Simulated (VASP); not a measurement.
# Al4Pt in VASP: a series of runs

The runs below take Al4Pt through single point, with PBE.

Program: VASP 6.6.1. These are calculated values, not measurements. Logs are shortened: lines on timing, memory, paths and dates and some standing lists are left out, and cuts for length are marked.

### Step 1. The cell of the first run

The structure is orthorhombic, space group Pmn2_1 (No. 31). Conventional cell: a = 4.218 Å, b = 5.051 Å, c = 7.965 Å, α = 90.00°, β = 90.00°, γ = 90.00°. Al (site symmetry m) has 2 Pt at 2.60 Å and 9 Al at 2.66 to 3.20 Å within 3.4 Å. Al (site symmetry m) has 9 Al at 2.67 to 3.56 Å and 3 Pt at 2.68 to 2.74 Å within 3.6 Å. Within 3.6 Å of Al (site symmetry m) lie 2 Pt at 2.63 to 2.67 Å and 9 Al at 2.66 to 3.56 Å. Within 3.4 Å of Al (site symmetry m) lie 3 Pt at 2.57 to 2.74 Å and 9 Al at 2.68 to 3.20 Å. Pt (site symmetry m) has 10 Al at 2.57 to 2.74 Å within 3.4 Å.

### Step 2. Single point, PBE

Input file INCAR:

```
SYSTEM = Al4Pt
PREC = Accurate
ENCUT = 520
EDIFF = 1E-6
ISMEAR = 0
SIGMA = 0.1
LREAL = .FALSE.
LASPH = .TRUE.
NELM = 100
ALGO = Fast
ISIF = 2
LWAVE = .FALSE.
LCHARG = .TRUE.
GGA = PE
LELF = .TRUE.
LVHAR = .TRUE.
NBANDS = 33
```

Input file KPOINTS:

```
regular mesh
0
G
  4 4 2
  0 0 0
```

Input file POSCAR:

```
Al4Pt
1.0
    4.2184985174      0.0000000000      0.0000000000
    0.0000000000      5.0512365453      0.0000000000
    0.0000000000      0.0000000000      7.9646044375
Al Pt
8 2
Direct
    0.0000000000      0.1572642909      0.2365099684
    0.5000000000      0.3354379671      0.6168331868
    0.0000000000      0.6645620329      0.1168331868
    0.5000000000      0.8427357091      0.7365099684
    0.5000000000      0.9419802864      0.3885336171
    0.0000000000      0.0580197136      0.8885336171
    0.5000000000      0.3592705350      0.9701125754
    0.0000000000      0.6407294650      0.4701125754
    0.5000000000      0.4465857071      0.2881100989
    0.0000000000      0.5534142929      0.7881100989
```

Potentials or basis: VASP PAW PBE potentials, release 64 (Al, Pt).

Command:

```console
$ cat potpaw_PBE.64/Al/POTCAR potpaw_PBE.64/Pt/POTCAR > POTCAR
$ mpirun -np 1 vasp_std > vasp.out
```

OUTCAR:

```text
SYSTEM = Al4Pt
   PREC = Accurate
   ENCUT = 520
   EDIFF = 1E-6
   ISMEAR = 0
   LREAL = .FALSE.
   LASPH = .TRUE.
   NELM = 100
   ISIF = 2
   GGA = PE

 ion  position               nearest neighbor table
   1  0.000  0.157  0.237-   9 2.60   9 2.60   5 2.66   5 2.66   3 2.67   3 2.73   6 2.82   8 3.07
                             7 3.16   7 3.16   8 3.20
   2  0.500  0.335  0.617-   4 2.67   9 2.68   5 2.69   4 2.73  10 2.74  10 2.74   7 2.82   8 2.86
                             8 2.86   6 3.33   6 3.33
   3  0.000  0.665  0.117-   1 2.67  10 2.68   6 2.69   1 2.73   9 2.74   9 2.74   8 2.82   7 2.86
                             7 2.86   5 3.33   5 3.33
   4  0.500  0.843  0.737-  10 2.60  10 2.60   6 2.66   6 2.66   2 2.67   2 2.73   5 2.82   7 3.07
                             8 3.16   8 3.16   7 3.20
   5  0.500  0.942  0.389-   9 2.63   1 2.66   1 2.66   9 2.67   8 2.68   8 2.68   2 2.69   4 2.82
                             3 3.33   3 3.33
   6  0.000  0.058  0.889-  10 2.63   4 2.66   4 2.66  10 2.67   7 2.68   7 2.68   3 2.69   1 2.82
                             2 3.33   2 3.33
   7  0.500  0.359  0.970-   9 2.57   6 2.68   6 2.68  10 2.74  10 2.74   2 2.82   3 2.86   3 2.86
                             4 3.07   1 3.16   1 3.16   4 3.20
   8  0.000  0.641  0.470-  10 2.57   5 2.68   5 2.68   9 2.74   9 2.74   3 2.82   2 2.86   2 2.86
                             1 3.07   4 3.16   4 3.16   1 3.20
   9  0.500  0.447  0.288-   7 2.57   1 2.60   1 2.60   5 2.63   5 2.67   2 2.68   8 2.74   8 2.74
                             3 2.74   3 2.74
  10  0.000  0.553  0.788-   8 2.57   4 2.60   4 2.60   6 2.63   6 2.67   3 2.68   7 2.74   7 2.74
                             2 2.74   2 2.74

  LATTYP: Found a simple orthorhombic cell.
 ALAT       =     4.2184985174
 B/A-ratio  =     1.1974015220
 C/A-ratio  =     1.8880187831

  Lattice vectors:

 A1 = (   4.2184985174,   0.0000000000,   0.0000000000)
 A2 = (   0.0000000000,   5.0512365453,   0.0000000000)
 A3 = (   0.0000000000,   0.0000000000,   7.9646044375)

Analysis of symmetry for initial positions (statically):
=====================================================================
 Subroutine PRICEL returns:
 Original cell was already a primitive cell.

 Routine SETGRP: Setting up the symmetry group for a
 simple orthorhombic supercell.

 Subroutine GETGRP returns: Found  4 space group operations
 (whereof  2 operations were pure point group operations)
 out of a pool of  8 trial point group operations.

The static configuration has the point symmetry C_1h.
 The point group associated with its full space group is C_2v.

Analysis of symmetry for dynamics (positions and initial velocities):
[... 134 lines left out ...]
   EMIN   =  10.00;   EMAX   =-10.00  energy-range for DOS
   EFERMI =   0.00;   METHOD = LEGACY
   ISMEAR =     0;   SIGMA  =   0.10  broadening in eV -4-tet -1-fermi 0-gaus
   EFERMI_NEDOS =   21; number of points for ismear=-14 and -15
   IALGO  =     68    algorithm
   IMIX   =      4    mixing-type and parameters
     AMIX     =   0.40;   BMIX     =  1.00
     AMIX_MAG =   1.60;   BMIX_MAG =  1.00
  volume/ion in A,a.u.               =      16.97       114.53
  Fermi-wavevector in a.u.,A,eV,Ry     =   1.043885  1.972656 14.826199  1.089695
  Thomas-Fermi vector in A             =   2.178613
   LORBIT       =      0    0 simple, 1 ext, 2 COOP (PROOUT), +10 PAW based schemes
   GGA     = PE    functional components
   LHFCALC =     F    Hartree Fock is set to
   AEXX    =    0.0000 exact exchange contribution
   IVDW    =     0    specifies the selected vdW correction
   LEPSILON=     F    determine dielectric tensor
   LRPA    =     F    only Hartree local field effects (RPA)
 non-spin polarized calculation
 RMM-DIIS sequential band-by-band and
 Gauss-broadening in eV      SIGMA  =   0.10
  energy-cutoff  :      520.00
  volume of cell :      169.71
 maximum number of plane-waves:      4628
 NGX is ok and might be reduce to    32

 number of electron      44.0000002 magnetization

 Free energy of the ion-electron system (eV)
  ---------------------------------------------------
  ext. energy  EPLUGINS =         0.00000000
  ---------------------------------------------------
  free energy    TOTEN  =       -46.65040413 eV

  energy without entropy =      -46.63944740  energy(sigma->0) =      -46.64492576

 E-fermi :   8.3291     XC(G=0): -10.4990

 val. band max:        8.2676522750   @ k =   0.0000   0.2500   0.0000
 cond. band min:       8.3403896808   @ k =   0.0000   0.5000   0.0000
 fundamental gap:      0.0727374057
 Fermi energy:         8.3291261985

 k-point     1 :       0.0000    0.0000    0.0000
  band No.  band energies     occupation
      1      -2.7732      2.00000
      2      -0.8989      2.00000
      3       0.0615      2.00000
      4       1.6675      2.00000
      5       2.3712      2.00000
      6       2.5652      2.00000
[... 637 lines left out ...]
     32      13.3482      0.00000
     33      14.5302      0.00000

------------------------ aborting loop because EDIFF is reached ----------------------------------------

  FORCE on cell =-STRESS in cart. coord.  units (eV):
  Direction    XX          YY          ZZ          XY          YZ          ZX
  --------------------------------------------------------------------------------------
  -------------------------------------------------------------------------------------
  Total        0.1027893     -0.9524192      0.2180349      0.0000000      0.0000000      0.0000000
  in kB        0.9703733     -8.9912258      2.0583386      0.0000000      0.0000000      0.0000000
  external PRESSURE =      -1.9875046 kB  Pullay stress =       0.0000000 kB

 VOLUME and BASIS-vectors are now :
 -----------------------------------------------------------------------------
  energy-cutoff  :      520.00
  volume of cell :      169.71
      direct lattice vectors                 reciprocal lattice vectors
     4.218498517  0.000000000  0.000000000     0.237051168  0.000000000  0.000000000
     0.000000000  5.051236545  0.000000000     0.000000000  0.197971327  0.000000000
     0.000000000  0.000000000  7.964604438     0.000000000  0.000000000  0.125555514

 POSITION                                       TOTAL-FORCE (eV/Angst)
 -----------------------------------------------------------------------------------
      0.00000      0.79438      1.88371         0.000000      0.022798     -0.004581
      2.10925      1.69438      4.91283         0.000000     -0.009363      0.026431
      0.00000      3.35686      0.93053         0.000000      0.009363      0.026431
      2.10925      4.25686      5.86601         0.000000     -0.022798     -0.004581
      2.10925      4.75817      3.09452         0.000000     -0.000754      0.021816
      0.00000      0.29307      7.07682         0.000000      0.000754      0.021816
      2.10925      1.81476      7.72656         0.000000     -0.009122     -0.034248
      0.00000      3.23648      3.74426         0.000000      0.009122     -0.034248
      2.10925      2.25581      2.29468         0.000000      0.013435     -0.009418
      0.00000      2.79543      6.27699         0.000000     -0.013435     -0.009418
 -----------------------------------------------------------------------------------
    total drift:                                0.000000      0.000000     -0.000024

  FREE ENERGIE OF THE ION-ELECTRON SYSTEM (eV)
  ---------------------------------------------------
  free  energy   TOTEN  =       -46.6504041255 eV

  energy  without entropy=      -46.6394474036  energy(sigma->0) =      -46.64492576
```

OSZICAR:

```text
N       E                     dE             d eps       ncg     rms          rms(c)
DAV:   1     0.126125886616E+03    0.12613E+03   -0.17509E+04  1188   0.113E+03
DAV:   2    -0.409007562609E+02   -0.16703E+03   -0.15453E+03  1385   0.182E+02
DAV:   3    -0.487659810850E+02   -0.78652E+01   -0.77014E+01  1533   0.348E+01
DAV:   4    -0.488755690199E+02   -0.10959E+00   -0.10938E+00  1375   0.463E+00
DAV:   5    -0.488773831733E+02   -0.18142E-02   -0.18137E-02  1524   0.660E-01    0.146E+01
RMM:   6    -0.472773744484E+02    0.16000E+01   -0.12692E+01  1193   0.145E+01    0.504E+00
RMM:   7    -0.467543369078E+02    0.52304E+00   -0.13712E+00  1202   0.516E+00    0.267E+00
RMM:   8    -0.466637545505E+02    0.90582E-01   -0.15140E-01  1275   0.149E+00    0.900E-01
RMM:   9    -0.466501107796E+02    0.13644E-01   -0.52280E-02  1356   0.106E+00    0.295E-01
RMM:  10    -0.466506250672E+02   -0.51429E-03   -0.86765E-03  1343   0.424E-01    0.139E-01
RMM:  11    -0.466504672729E+02    0.15779E-03   -0.40920E-03  1363   0.260E-01    0.622E-02
RMM:  12    -0.466503909940E+02    0.76279E-04   -0.68379E-04  1394   0.120E-01    0.206E-02
RMM:  13    -0.466504125350E+02   -0.21541E-04   -0.16070E-04  1472   0.535E-02    0.269E-02
RMM:  14    -0.466504230769E+02   -0.10542E-04   -0.33967E-05  1431   0.227E-02    0.503E-02
RMM:  15    -0.466504045590E+02    0.18518E-04   -0.43387E-05  1325   0.252E-02    0.219E-02
RMM:  16    -0.466504041255E+02    0.43353E-06   -0.45555E-06  1189   0.775E-03
   1 F= -.46650404E+02 E0= -.46644926E+02  d E =-.109567E-01
```

stdout:

```text
POSCAR found type information on POSCAR AlPt
 POSCAR found :  2 types and      10 ions
 scaLAPACK will be used
 LDA part: xc-table for (Slater+PW92), standard interpolation
 POSCAR, INCAR and KPOINTS ok, starting setup
 FFT: planning ... GRIDC
 FFT: planning ... GRID_SOFT
 FFT: planning ... GRID
 WAVECAR not read
 entering main loop
```

Wall time 2.2 min (1 thread of Intel Xeon Platinum 8375C at 2.90GHz (Ice Lake), shared host); peak memory 0.31 GiB.

What came out:

```yaml
Free_energy: -46.6504 eV
Pressure: -0.2 GPa
Largest_force: 0.035 eV/Å
Band_gap_on_the_k_mesh: zero (bands 22 and 23 overlap by 1.00 eV)
```

Forces in eV/Å, atoms in the order of the input:
```
Al   0.000  0.023 -0.005
Al   0.000 -0.009  0.026
Al   0.000  0.009  0.026
Al   0.000 -0.023 -0.005
Al   0.000 -0.001  0.022
Al   0.000  0.001  0.022
Al   0.000 -0.009 -0.034
Al   0.000  0.009 -0.034
Pt   0.000  0.013 -0.009
Pt   0.000 -0.013 -0.009
```

Levels at points of the mesh, in eV from the Fermi level:
| k point | band 18 | band 19 | band 20 | band 21 | band 22 | band 23 | band 24 | band 25 | band 26 | band 27 |
| --- | --- | --- | --- | --- | --- | --- | --- | --- | --- | --- |
| (0.00, 0.00, 0.00) | -2.68 | -1.80 | -1.36 | -1.07 | -0.63 | -0.37 | 1.00 | 1.40 | 1.71 | 2.32 |
| (0.50, 0.00, 0.00) | -3.01 | -1.67 | -1.67 | -0.64 | -0.64 | 0.20 | 0.20 | 0.81 | 0.81 | 1.34 |
| (0.00, 0.50, 0.00) | -0.80 | -0.24 | -0.07 | 0.01 | 0.56 | 0.89 | 1.01 | 1.32 | 1.41 | 2.18 |
| (0.50, 0.50, 0.00) | -3.32 | -3.09 | -3.09 | -2.30 | -2.30 | 1.79 | 1.79 | 2.85 | 2.85 | 3.05 |
| (0.00, 0.00, 0.50) | -2.74 | -2.08 | -2.08 | -0.40 | -0.40 | 0.78 | 0.78 | 1.94 | 1.94 | 2.48 |
| (0.50, 0.00, 0.50) | -2.91 | -2.33 | -2.33 | -1.65 | -1.65 | 0.07 | 0.07 | 0.65 | 0.65 | 2.15 |
| (0.00, 0.50, 0.50) | -2.51 | -0.69 | -0.69 | 0.42 | 0.42 | 0.50 | 0.50 | 1.68 | 1.68 | 2.87 |
| (0.50, 0.50, 0.50) | -3.35 | -2.44 | -2.44 | -2.04 | -2.04 | 0.02 | 0.02 | 0.99 | 0.99 | 3.74 |

Caveat: the k points lie up to 0.39 Å⁻¹ apart, too coarse for converged energies and pressures of a metal; spin-orbit coupling is left out, which moves the levels of the heavy elements.

### Step 3. Single point, PBE

Input file INCAR:

```
PREC = Accurate
ENCUT = 520
EDIFF = 1E-6
ISMEAR = 0
SIGMA = 0.2
LREAL = False
LASPH = True
NELM = 60
ALGO = Fast
ISIF = 2
LWAVE = False
LCHARG = False
GGA = PE
NBANDS = 33
```

Input file KPOINTS:

```
regular mesh
0
Gamma
  6 4 4
```

Input file POSCAR:

```
Al4Pt
1.0
   -2.1102388365      3.6527552742     -0.0008370621
    0.0037261668      0.0041161493      5.0512334939
    6.8971076533      3.9830642067     -0.0054213430
Al Pt
8 2
Direct
    0.4999862924      0.1572663115      0.2365099684
    1.0000455123      0.3354399878      0.6168331868
    0.5000175831      0.6646023611      0.1167990082
    0.9999522784      0.8426762881      0.7364852558
    0.9999958254     -0.0580176929      0.3885336171
    0.4999813989      0.0580449962      0.8884520593
   -0.0000192065      0.3592725557     -0.0298874246
    0.5000448291      0.6407111515      0.4700419679
    1.0000141444      0.4465877278      0.2881100989
    0.4999813424      0.5534163135      0.7881222624
```

Potentials or basis: VASP PAW PBE potentials, release 64 (Al, Pt).

Command:

```console
$ cat potpaw_PBE.64/Al/POTCAR potpaw_PBE.64/Pt/POTCAR > POTCAR
$ mpirun -np 1 vasp_std > vasp.out
```

Wall time 5 min (1 thread of Intel Xeon Platinum 8375C at 2.90GHz (Ice Lake), shared host); peak memory 0.41 GiB.

The run converged. Its results:

| Quantity | Value |
| --- | --- |
| Free energy | -46.7041 eV |
| Pressure | -0.1 GPa |
| Largest force | 0.014 eV/Å |
| Band gap on the k mesh | zero (bands 22 and 23 overlap by 1.06 eV) |

Forces in eV/Å, atoms in the order of the input:
```
Al  -0.005 -0.003  0.006
Al   0.010  0.006  0.007
Al   0.011  0.006 -0.007
Al  -0.005 -0.003 -0.006
Al   0.001  0.001  0.003
Al   0.002  0.001 -0.003
Al  -0.001  0.000  0.004
Al   0.000  0.000 -0.005
Pt  -0.006 -0.004  0.004
Pt  -0.007 -0.003 -0.003
```

Stress tensor (GPa, compression positive):
```
-0.04  0.05 -0.01
 0.05 -0.09 -0.02
-0.01 -0.02 -0.20
```

Levels at points of the mesh, in eV from the Fermi level:
```tsv
k point	band 18	band 19	band 20	band 21	band 22	band 23	band 24	band 25	band 26	band 27
(0.00, 0.00, 0.00)	-2.77	-1.88	-1.44	-1.15	-0.72	-0.45	0.93	1.32	1.64	2.23
(0.50, 0.00, 0.00)	-3.10	-1.75	-1.75	-0.73	-0.72	0.12	0.12	0.74	0.74	1.26
(0.00, 0.50, 0.00)	-0.89	-0.32	-0.15	-0.07	0.47	0.81	0.93	1.24	1.33	2.10
(0.50, 0.50, 0.00)	-3.40	-3.17	-3.17	-2.38	-2.38	1.71	1.71	2.76	2.76	2.97
(0.00, 0.00, 0.50)	-2.82	-2.16	-2.16	-0.49	-0.48	0.70	0.70	1.86	1.87	2.39
(0.50, 0.00, 0.50)	-3.00	-2.41	-2.41	-1.73	-1.73	-0.01	-0.01	0.57	0.58	2.07
(0.00, 0.50, 0.50)	-2.59	-0.77	-0.77	0.34	0.34	0.42	0.42	1.60	1.60	2.79
(0.50, 0.50, 0.50)	-3.42	-2.52	-2.52	-2.13	-2.12	-0.06	-0.06	0.91	0.91	3.65
```

Caveat: spin-orbit coupling is left out, which moves the levels of the heavy elements.

The gap in the log of VASP goes by the Fermi energy; the results here count the filled bands.